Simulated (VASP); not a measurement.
# H12C5S2 in VASP: a series of runs

The runs below take H12C5S2 through single point, with PBE+D3(BJ).

Program: VASP 6.6.1. These are calculated values, not measurements. Logs are shortened: lines on timing, memory, paths and dates and some standing lists are left out, and cuts for length are marked.

### Step 1. The cell of the first run

The cell holds a disordered packing, 38 atoms: a = 8.549 Å, b = 8.549 Å, c = 8.549 Å, α = 90.00°, β = 90.00°, γ = 90.00°.

### Step 2. Single point, PBE+D3(BJ)

INCAR reads:

```
SYSTEM = H12C5S2
PREC = Accurate ; ENCUT = 520
EDIFF = 1E-6 ; ISMEAR = -1
SIGMA = 0.02 ; LREAL = Auto
LASPH = .True. ; NELM = 120
ALGO = Normal ; ISIF = 2
LWAVE = .False. ; LCHARG = .False.
GGA = PE ; IVDW = 12
NBANDS = 69 ; GGA_COMPAT = .False.
```

KPOINTS reads:

```
regular mesh
0
Gamma
  1 1 1
  0 0 0
```

POSCAR reads:

```
H12C5S2
1.0
    8.5489680000      0.0000000000      0.0000000000
    0.0000000000      8.5489680000      0.0000000000
    0.0000000000      0.0000000000      8.5489680000
S C H
4 10 24
Direct
    0.6031371272      0.7803865917      0.2908655173
    0.7274211343      0.4817540550      0.1181078231
    0.4520428665      1.0384645258      1.0256442649
    0.6052309472      0.8925872690      0.7309654218
    0.6690866079      0.6296666451      0.2069840477
    0.5245311481      0.9691579147      0.8776380962
    0.9545245695      0.0895429717      0.4269638160
    1.0924125579      0.1161660682      0.3174418246
    0.2037555878      0.6312925724      0.6904927004
    0.1061063745      0.6041080046      0.8427332983
    1.0420439052      0.0163294564      0.8691809351
    0.9805861947      0.1877302617      0.8610746935
    0.5808186438      0.3543000746      0.5696594022
    0.4915564077      0.2401342478      0.4727120279
    0.9791591219      0.0340041044      0.5438902099
    0.9008455757      0.2018021356      0.4650151925
    0.8581269692      0.0290561387      0.3775192514
    1.2157958715      0.0853670291      0.3552943466
    1.0765743889      0.0509769132      0.2033461817
    1.1207902521      0.2433861023      0.2745009690
    0.1120837041      0.6189051123      0.5953233186
    0.2499482979      0.7456338590      0.6711804279
    0.2994396517      0.5328947307      0.6648755733
    0.1735297173      0.6103309780      0.9483483854
   -0.0037899311      0.6840474780      0.8545124979
    0.0627210208      0.4827951163      0.8380192791
    1.0342417939     -0.0327290967      0.9910552946
    0.9776150759     -0.0667332010      0.8017458949
    1.1607482915      0.0085039504      0.8338550337
    1.0178187589      0.2496441676      0.7530499588
    0.8502195821      0.1822091275      0.8513542219
    1.0062852031      0.2514104626      0.9680115775
    0.7073251415      0.3314318173      0.5820702569
    0.5825264523      0.4754959897      0.5434925011
    0.5355968112      0.3591661590      0.6894984283
    0.3738228989      0.2845840574      0.4502414794
    0.5581258463      0.2148797375      0.3685708029
    0.4948433542      0.1160958843      0.5339942786
```

Potentials or basis: VASP PAW PBE potentials, release 64 (S, C, H).

Launch:

```
$ cat potpaw_PBE.64/S/POTCAR potpaw_PBE.64/C/POTCAR potpaw_PBE.64/H/POTCAR > POTCAR
$ mpirun -np 1 vasp_gam > vasp.out
```

OUTCAR:

```text
SYSTEM = H12C5S2
   PREC = Accurate
   ENCUT = 520
   EDIFF = 1E-6
   ISMEAR = -1
   LREAL = Auto
   LASPH = .True.
   NELM = 120
   ISIF = 2
   GGA = PE
   IVDW = 12
 IVDW          = 12

 ion  position               nearest neighbor table
   1  0.603  0.780  0.291-   5 1.58
   2  0.727  0.482  0.118-   5 1.56
   3  0.452  0.038  0.026-   6 1.53
   4  0.605  0.893  0.731-   6 1.57
   5  0.669  0.630  0.207-   2 1.56   1 1.58
   6  0.525  0.969  0.878-   3 1.53   4 1.57
   7  0.955  0.090  0.427-  17 1.06  16 1.11  15 1.13   8 1.52
   8  0.092  0.116  0.317-  19 1.13  18 1.13  20 1.17   7 1.52
   9  0.204  0.631  0.690-  22 1.07  21 1.13  23 1.19  10 1.56
  10  0.106  0.604  0.843-  24 1.07  26 1.10  25 1.17   9 1.56
  11  0.042  0.016  0.869-  29 1.06  28 1.07  27 1.13  12 1.56
  12  0.981  0.188  0.861-  32 1.09  30 1.11  31 1.12  11 1.56
  13  0.581  0.354  0.570-  34 1.06  35 1.10  33 1.10  14 1.49
  14  0.492  0.240  0.473-  37 1.08  36 1.09  38 1.18  13 1.49
  15  0.979  0.034  0.544-   7 1.13
  16  0.901  0.202  0.465-   7 1.11
  17  0.858  0.029  0.378-   7 1.06
  18  0.216  0.085  0.355-   8 1.13
  19  0.077  0.051  0.203-   8 1.13
  20  0.121  0.243  0.275-   8 1.17
[... 16 lines left out ...]
  37  0.558  0.215  0.369-  14 1.08
  38  0.495  0.116  0.534-  14 1.18

  LATTYP: Found a simple cubic cell.
 ALAT       =     8.5489680000

  Lattice vectors:

 A1 = (   8.5489680000,   0.0000000000,   0.0000000000)
 A2 = (   0.0000000000,   8.5489680000,   0.0000000000)
 A3 = (   0.0000000000,   0.0000000000,   8.5489680000)

Analysis of symmetry for initial positions (statically):
=====================================================================
 Subroutine PRICEL returns:
 Original cell was already a primitive cell.

 Routine SETGRP: Setting up the symmetry group for a
 simple cubic supercell.

 Subroutine GETGRP returns: Found  1 space group operations
 (whereof  1 operations were pure point group operations)
 out of a pool of 48 trial point group operations.

The static configuration has the point symmetry C_1 .

Analysis of symmetry for dynamics (positions and initial velocities):
=====================================================================
 Subroutine PRICEL returns:
 Original cell was already a primitive cell.

 Routine SETGRP: Setting up the symmetry group for a
 simple cubic supercell.

 Subroutine GETGRP returns: Found  1 space group operations
 (whereof  1 operations were pure point group operations)
 out of a pool of 48 trial point group operations.

The dynamic configuration has the point symmetry C_1 .

 Subroutine INISYM returns: Found  1 space group operations
 (whereof  1 operations are pure point group operations),
 and found     1 'primitive' translations

----------------------------------------------------------------------------------------

                                     Primitive cell

  volume of cell :     624.8001

  direct lattice vectors                    reciprocal lattice vectors
     8.548968000  0.000000000  0.000000000     0.116973183  0.000000000  0.000000000
     0.000000000  8.548968000  0.000000000     0.000000000  0.116973183  0.000000000
     0.000000000  0.000000000  8.548968000     0.000000000  0.000000000  0.116973183

  length of vectors
     8.548968000  8.548968000  8.548968000     0.116973183  0.116973183  0.116973183

  position of ions in fractional coordinates (direct lattice)
     0.603137127  0.780386592  0.290865517
     0.727421134  0.481754055  0.118107823
     0.452042867  0.038464526  0.025644265
     0.605230947  0.892587269  0.730965422
     0.669086608  0.629666645  0.206984048
     0.524531148  0.969157915  0.877638096
[... 30 lines left out ...]
     0.558125846  0.214879737  0.368570803
     0.494843354  0.116095884  0.533994279

  ion indices of the primitive-cell ions
   primitive index   ion index
                 1           1
                 2           2
                 3           3
                 4           4
                 5           5
                 6           6
[... 30 lines left out ...]
                37          37
                38          38

----------------------------------------------------------------------------------------

 KPOINTS: regular mesh

Automatic generation of k-mesh.
 Grid dimensions read from file:
 generate k-points for:    1    1    1

 Generating k-lattice:

  Cartesian coordinates                     Fractional coordinates (reciprocal lattice)
     0.116973183  0.000000000  0.000000000     1.000000000  0.000000000  0.000000000
     0.000000000  0.116973183  0.000000000     0.000000000  1.000000000  0.000000000
     0.000000000  0.000000000  0.116973183     0.000000000  0.000000000  1.000000000

  Length of vectors
     0.116973183  0.116973183  0.116973183

  Shift w.r.t. Gamma in fractional coordinates (k-lattice)
     0.000000000  0.000000000  0.000000000

 Subroutine IBZKPT returns following result:
 ===========================================

 Found      1 irreducible k-points:

 Following reciprocal coordinates:
            Coordinates               Weight
  0.000000  0.000000  0.000000      1.000000
   k-points           NKPTS =      1   k-points in BZ     NKDIM =      1   number of bands    NBANDS=     69
   number of dos      NEDOS =    301   number of ions     NIONS =     38
   total plane-waves  NPLWV = 262144
   dimension x,y,z NGX =    64 NGY =   64 NGZ =   64
   dimension x,y,z NGXF=   128 NGYF=  128 NGZF=  128
   ions per type =               4  10  24
   NGX,Y,Z   is equivalent  to a cutoff of  12.45, 12.45, 12.45 a.u.
   NGXF,Y,Z  is equivalent  to a cutoff of  24.89, 24.89, 24.89 a.u.
 SYSTEM =  H12C5S2
   PREC   = accura    normal or accurate (medium, high low for compatibility)
   ISTART =      0    job   : 0-new  1-cont  2-samecut
   ICHARG =      2    charge: 1-file 2-atom 10-const
   ISPIN  =      1    spin polarized calculation?
   LNONCOLLINEAR =      F non collinear calculations
   LSORBIT =      F    spin-orbit coupling
   LASPH  =      T    aspherical Exc in radial PAW
   ENCUT  =  520.0 eV  38.22 Ry    6.18 a.u.  15.90 15.90 15.90*2*pi/ulx,y,z
   NELM   =    120;   NELMIN=  2; NELMDL= -5     # of ELM steps
   EDIFF  = 0.1E-05   stopping-criterion for ELM
   LREAL  =      T    real-space projection
   EDIFFG = 0.1E-04   stopping-criterion for IOM
   NSW    =      0    number of steps for IOM
   IBRION =     -1    ionic relax: 0-MD 1-quasi-New 2-CG
   NFREE  =      0    steps in history (QN), initial steepest desc. (CG)
   ISIF   =      2    stress and relaxation
   ISYM   =      2    0-nonsym 1-usesym 2-fastsym
   POTIM  = 0.5000    time-step for ionic-motion
   TEBEG  =    0.0;   TEEND  =   0.0 temperature during run
   PSTRESS=    0.0 pullay stress
   NELECT =      88.0000    total number of electrons
   NUPDOWN=      -1.0000    fix difference up-down
   EMIN   =  10.00;   EMAX   =-10.00  energy-range for DOS
   EFERMI =   0.00;   METHOD = LEGACY
   ISMEAR =    -1;   SIGMA  =   0.02  broadening in eV -4-tet -1-fermi 0-gaus
   EFERMI_NEDOS =   21; number of points for ismear=-14 and -15
   IALGO  =     38    algorithm
   IMIX   =      4    mixing-type and parameters
     AMIX     =   0.40;   BMIX     =  1.00
     AMIX_MAG =   1.60;   BMIX_MAG =  1.00
  volume/ion in A,a.u.               =      16.44       110.96
  Fermi-wavevector in a.u.,A,eV,Ry     =   0.851769  1.609611  9.871178  0.725511
  Thomas-Fermi vector in A             =   1.967954
   LORBIT       =      0    0 simple, 1 ext, 2 COOP (PROOUT), +10 PAW based schemes
   GGA     = PE    functional components
   LHFCALC =     F    Hartree Fock is set to
   AEXX    =    0.0000 exact exchange contribution
   IVDW    =    12    specifies the selected vdW correction
   LEPSILON=     F    determine dielectric tensor
   LRPA    =     F    only Hartree local field effects (RPA)
 non-spin polarized calculation
  energy-cutoff  :      520.00
  volume of cell :      624.80
 maximum number of plane-waves:      8416
 NGX is ok and might be reduce to    64

 number of electron      88.0000006 magnetization

 Free energy of the ion-electron system (eV)
  ---------------------------------------------------
  ext. energy  EPLUGINS =         0.00000000
  ---------------------------------------------------
  free energy    TOTEN  =      -193.96299454 eV

  energy without entropy =     -193.96299454  energy(sigma->0) =     -193.96299454

 E-fermi :  -3.0085     XC(G=0):  -5.7631

 val. band max:       -3.5110367180   @ k =   0.0000   0.0000   0.0000
 cond. band min:      -0.1890013623   @ k =   0.0000   0.0000   0.0000
 fundamental gap:      3.3220353557
 Fermi energy:        -3.0084986762

 k-point     1 :       0.0000    0.0000    0.0000
  band No.  band energies     occupation
      1     -18.4396      2.00000
      2     -18.2955      2.00000
      3     -16.2307      2.00000
      4     -16.1675      2.00000
      5     -15.7578      2.00000
      6     -15.5590      2.00000
[... 48 lines left out ...]
     55       3.5091      0.00000
     56       3.8620      0.00000
 [bands above 56 left out]

------------------------ aborting loop because EDIFF is reached ----------------------------------------

 Edisp (eV)   -1.55622

 E8    (eV) :    -0.3961

  FORCE on cell =-STRESS in cart. coord.  units (eV):
  Direction    XX          YY          ZZ          XY          YZ          ZX
  --------------------------------------------------------------------------------------
  -------------------------------------------------------------------------------------
  Total      -4.60815    -5.56079    -0.75996     3.44758     1.77978     3.02167
  in kB     -11.81670   -14.25957    -1.94876     8.84065     4.56389     7.74848
  external pressure =       -9.34 kB  Pullay stress =        0.00 kB

 VOLUME and BASIS-vectors are now :
 -----------------------------------------------------------------------------
  energy-cutoff  :      520.00
  volume of cell :      624.80
      direct lattice vectors                 reciprocal lattice vectors
     8.548968000  0.000000000  0.000000000     0.116973183  0.000000000  0.000000000
     0.000000000  8.548968000  0.000000000     0.000000000  0.116973183  0.000000000
     0.000000000  0.000000000  8.548968000     0.000000000  0.000000000  0.116973183

 POSITION                                       TOTAL-FORCE (eV/Angst)
 -----------------------------------------------------------------------------------
      5.15620      6.67150      2.48660         0.453574     -0.840918     -0.276044
      6.21870      4.11850      1.00970         0.044586      0.098904      0.123714
      3.86450      0.32883      0.21923        -0.648225      0.660900      0.879436
      5.17410      7.63070      6.24900        -0.283100      0.253656      0.510388
      5.72000      5.38300      1.76950        -0.434452      0.647193      0.240188
      4.48420      8.28530      7.50290         0.975459     -0.855346     -1.429364
[... 30 lines left out ...]
      4.77140      1.83700      3.15090        -0.099357      0.145215     -1.020096
      4.23040      0.99250      4.56510        -0.593698      1.925289     -0.680046
 -----------------------------------------------------------------------------------
    total drift:                               -0.021057     -0.000646      0.020375

  FREE ENERGIE OF THE ION-ELECTRON SYSTEM (eV)
  ---------------------------------------------------
  free  energy   TOTEN  =      -195.5192126345 eV

  energy  without entropy=     -195.5192126344  energy(sigma->0) =     -195.51921263
```

Wall time 88 s (1 thread of Intel Xeon (Emerald Rapids), shared host); peak memory 0.53 GiB.

What came out:

```yaml
Free_energy: -195.5192 eV
Pressure: -0.9 GPa
Largest_force: 2.759 eV/Å
Band_gap_on_the_k_mesh: 3.32 eV
Dispersion_energy_per_atom: -0.041 eV
```

Forces on the atoms (eV/Å):
```
S    0.454 -0.841 -0.276
S    0.045  0.099  0.124
S   -0.648  0.661  0.879
S   -0.283  0.254  0.510
C   -0.434  0.647  0.240
C    0.975 -0.855 -1.429
C    0.532  1.409  1.899
C    1.818  0.795 -1.871
C   -1.018 -2.427 -0.826
C   -0.938  0.362 -0.926
C   -0.586  0.814  1.579
C   -1.073 -1.200 -0.690
C    1.029 -0.159  1.915
C    0.519 -1.861  0.899
H    0.279  0.030 -0.911
H    0.260 -0.079 -0.245
H   -0.704 -0.883 -0.769
H   -1.208 -0.302  0.284
H    0.066  0.346  0.828
H   -1.072 -1.342  0.784
H    0.858 -0.067  0.301
H    0.661  0.867  0.283
H   -1.527  1.728  0.663
H    0.502  0.336  0.757
H    1.580 -0.919 -0.274
H   -0.139  0.171  0.029
H    0.096  0.446 -0.575
H   -0.712 -0.384 -0.863
H    1.256 -0.065 -0.279
H    0.185 -0.153  0.537
H    0.408  0.143  0.151
H    0.339  0.317  0.081
H   -0.134 -0.506 -0.048
H   -0.490  1.286 -1.206
H   -0.058 -0.312  0.344
H   -0.144 -0.424 -0.199
H   -0.099  0.145 -1.020
H   -0.594  1.925 -0.680
```

Levels at points of the mesh, in eV from the valence-band top:
```
           k point  band 41  band 42  band 43  band 44  band 45  band 46  band 47  band 48
(0.00, 0.00, 0.00)    -0.54    -0.37    -0.23     0.00     3.32     3.55     3.69     3.94
```

Caveat: the k points lie up to 0.73 Å⁻¹ apart; the atoms stand as in a frame of molecular dynamics.

### Step 3. Single point, PBE+D3(BJ)

INCAR reads:

```
SYSTEM = H12C5S2
PREC = Accurate
ENCUT = 520
EDIFF = 1E-6
ISMEAR = -1
SIGMA = 0.02
LREAL = Auto
LASPH = .TRUE.
NELM = 120
ALGO = Normal
ISIF = 2
LWAVE = .FALSE.
LCHARG = .FALSE.
GGA = PE
IVDW = 12
NBANDS = 69
GGA_COMPAT = .FALSE.
```

KPOINTS reads:

```
regular mesh
0
G
  1 1 1
  0 0 0
```

POSCAR reads:

```
H12C5S2
1.0
    8.5489680000      0.0000000000      0.0000000000
    0.0000000000      8.5489680000      0.0000000000
    0.0000000000      0.0000000000      8.5489680000
S C H
4 10 24
Direct
    0.5861526210      0.7829132124      0.2969247282
    0.7170456130      0.4839531508      0.1336067698
    0.4621844414      1.0376457135      1.0225561729
    0.5937792725      0.8652740307      0.7227422070
    0.6532835308      0.6301930245      0.2209974350
    0.5251043167      0.9622331023      0.8677421649
    0.9980385937      0.0944909374      0.4461474180
    1.0641518368      0.1312790035      0.2835079041
    0.2246937876      0.6066229281      0.7279592110
    0.1062233477      0.6404164807      0.8620221762
    1.0522439668      0.0577028713      0.8545943791
    0.9387565844      0.1835543191      0.9135722581
    0.5583714900      0.3285542770      0.6064006790
    0.4457964985      0.2504044933      0.4890180897
    1.0678481894      0.1625225407      0.5410945508
    0.8690756592      0.1236055627      0.4661147404
    1.0223924104     -0.0289742575      0.4689688861
    1.1287093366      0.0234414259      0.2408594815
    0.9866454056      0.1605456939      0.1859756640
    1.1706442228      0.2135228486      0.2754250572
    0.1845836831      0.6110328171      0.6008561501
    0.3064463453      0.6993943596      0.7463123034
    0.2831335899      0.4841753999      0.7467918935
    0.1619493721      0.6424401167      0.9752522176
    0.0440404035      0.7573779666      0.8461489153
    0.0074394945      0.5532831565      0.8599868429
    1.0959685426     -0.0085273451      0.9594608378
    0.9972080841     -0.0242251462      0.7775207487
    1.1558237205      0.1039423706      0.7940490595
    0.8870076482      0.2398886041      0.8093608492
    0.8370951909      0.1370925707      0.9785040721
    0.9962956932      0.2774837852      0.9790304514
    0.6488502472      0.2463104319      0.6315265188
    0.6051373686      0.4089967350      0.5319589452
    0.5020372050      0.3731795463      0.7104132335
    0.3360873500      0.3101076060      0.4714370202
    0.5009376570      0.2321449794      0.3785135235
    0.4080258576      0.1210672446      0.5266249681
```

Potentials or basis: VASP PAW PBE potentials, release 64 (S, C, H).

Launch:

```
$ cat potpaw_PBE.64/S/POTCAR potpaw_PBE.64/C/POTCAR potpaw_PBE.64/H/POTCAR > POTCAR
$ mpirun -np 1 vasp_gam > vasp.out
```

It took 1.8 min on 1 thread of Intel Xeon (Emerald Rapids), shared host; peak memory 0.53 GiB.

It converged, with:

- Free energy: -195.3862 eV
- Pressure: -1.1 GPa
- Largest force: 3.712 eV/Å
- Band gap on the k mesh: 3.25 eV
- Dispersion energy per atom: -0.041 eV

Forces on the atoms (eV/Å):
```
S    0.228 -0.462  0.070
S    0.046 -0.097  0.123
S    0.134  0.038 -0.818
S   -0.668  1.214  1.401
C   -0.238  0.478 -0.066
C    0.613 -1.092 -0.667
C    0.218  1.430  1.189
C    2.386 -0.568 -0.987
C   -0.283 -1.552  0.276
C   -2.036 -0.008 -1.789
C    0.565  0.167  1.901
C   -0.324  0.217 -1.315
C   -1.852 -2.160 -0.384
C   -0.995 -3.028  1.903
H   -0.960 -0.767 -1.106
H    1.248 -0.368 -0.376
H   -0.425 -0.107  0.285
H   -0.686  0.422  0.178
H   -0.307  0.122  0.493
H   -1.460 -0.252  0.522
H   -0.093  0.015  1.319
H    1.257  0.347 -0.402
H   -0.675  1.773 -0.256
H    0.309 -0.148  0.484
H    0.764 -1.013  0.082
H    0.616  0.344  0.317
H   -0.081  0.194 -0.673
H   -0.521 -0.520 -0.514
H   -0.099  0.201  0.059
H   -0.031  0.164  0.083
H    0.365 -0.078  0.077
H    0.044 -0.089  0.130
H    0.745 -0.597  0.603
H    1.571  2.913 -0.993
H   -0.016  0.250  0.264
H   -0.424  0.566 -0.072
H    0.520  0.070 -0.975
H    0.542  1.982 -0.367
```

Stress tensor (GPa, compression positive):
```
-0.83  0.61  0.45
 0.61 -1.14 -1.02
 0.45 -1.02 -1.38
```

Levels at points of the mesh, in eV from the valence-band top:
```
           k point  band 40  band 41  band 42  band 43  band 44  band 45  band 46  band 47  band 48  band 49
(0.00, 0.00, 0.00)    -0.93    -0.47    -0.34    -0.16     0.00     3.25     3.52     3.69     3.99     5.20
```

Caveat: the k points lie up to 0.73 Å⁻¹ apart; the atoms stand as in a frame of molecular dynamics.
